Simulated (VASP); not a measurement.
Runs of VASP 6.6.1 on ScB2. The structure is that of space group P6/mmm (No. 191), or close to it. The cells are those of the table. 

```csv
cell,gap on the mesh (eV),pressure (GPa)
"a = 3.069, b = 3.069, c = 3.430 Å, angles 90.0, 90.0, 120.0°, 3 atoms",none,18.1
"a = 3.097, b = 3.097, c = 3.460 Å, angles 90.0, 90.0, 120.0°, 3 atoms",none,11.4
"a = 3.252, b = 3.252, c = 3.634 Å, angles 90.0, 90.0, 120.0°, 3 atoms",none,-15.5
"a = 3.202, b = 3.202, c = 3.578 Å, angles 90.0, 90.0, 120.0°, 3 atoms",none,(c)
"a = 3.176, b = 3.176, c = 3.549 Å, angles 90.0, 90.0, 120.0°, 3 atoms",none,(a)
"a = 3.124, b = 3.124, c = 3.490 Å, angles 90.0, 90.0, 120.0°, 3 atoms",none,5.5
"a = 3.041, b = 3.041, c = 3.399 Å, angles 90.0, 90.0, 120.0°, 3 atoms",none,25.6
"a = 3.150, b = 3.150, c = 3.520 Å, angles 90.0, 90.0, 120.0°, 3 atoms",none,(b)
```

Alike in all rows: task single point; level r2SCAN; potentials or basis VASP PAW PBE potentials, release 64 (Sc_sv, B); no spin polarisation; k mesh 11 × 11 × 8; cutoff (eV) 520; smearing fermi-dirac 0.1 eV.

Fill in the values left out.

(a) -4.4; (b) 0.2; (c) -8.6.

Caveats: the PAW data sets were made with another functional, which shifts forces and pressure a little; an odd number of electrons without spin polarisation forces a metal; a magnetic or distorted state may lie lower; the cell stands under pressure (at least some runs); the cell stands under tension (at least some runs).

A gap of «none» marks levels without a gap at the run's occupations.

Cost: 8 timed runs behind this (r2SCAN single point; inputs of 3 atoms) took 1.8 to 2.4 min of wall time each (median 2 min), on one MPI rank of Intel Xeon 8481C. Launch command: `mpirun -np 1 vasp_std > vasp.out`. The hosts were shared with other jobs.
